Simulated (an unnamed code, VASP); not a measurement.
## Two plane-wave programs on NiO2

```xyz
3
Lattice="2.8039 0.0000 0.0000 -1.4019 2.4282 0.0000 0.0000 0.0000 4.0838" Properties=species:S:1:pos:R:3 pbc="T T T"
Ni    0.0000    0.0000    2.0419
O     1.4019    0.8094    2.8376
O     0.0000    1.6188    1.2462
```

Alike in both runs: task single point; functional LDA; k mesh 12 × 12 × 6; occupations gaussian, width 0.05 eV; no spin polarisation.

```csv
,VASP,unnamed code
version,VASP 6.6.1,unnamed code
potentials or method,"VASP PAW LDA potentials, release 64 (Ni_sv_GW, O)","scalar-relativistic, plane waves, PAW"
plane-wave cutoff (eV),700,520
valence electrons in the cell,30,30
```

The unnamed code gave:

| Quantity | Value |
| --- | --- |
| gap on the k mesh at the Fermi level (eV) | 0.64 |
| least direct gap on the mesh (eV) | 1.17 |
| pressure (GPa) | 14.3 |
| traceless stress, the component that is largest in VASP (GPa) | 5.19 |
| rms of the force components (eV/Å) | 1.034 |

**Question.** Estimate VASP's values.

**Answer.** gap on the k mesh at the Fermi level (eV): 0.62; least direct gap on the mesh (eV): 1.16; pressure (GPa): 15.5; traceless stress, the component that is largest in VASP (GPa): 3.85; rms of the force components (eV/Å): 1.084.

LDA's correlation is that of Perdew and Zunger in VASP and of Perdew and Wang (1992) in the unnamed code. Atom by atom the forces differ by 0.050 eV/Å (rms over components).

How long it took:

|  | VASP | unnamed code |
| --- | --- | --- |
| wall time | not given | 6.9 s |
| run on | 1 core | 1 thread |
| processor | Intel Xeon 6975P-C (Granite Rapids) | Arm Neoverse N1 |
| launch command | `mpirun -np 1 vasp_std > vasp.out` | `dft run input.yaml --threads 1 --pin off --max-ram 2048MiB --backend cpu --events-out ev --progress --plain --runs-dir out` |

Each time is that of a single run on a host shared with other jobs, which can slow it. A time includes anything else that the run computed. The unnamed code was a development build. These times show the scale of the cost.
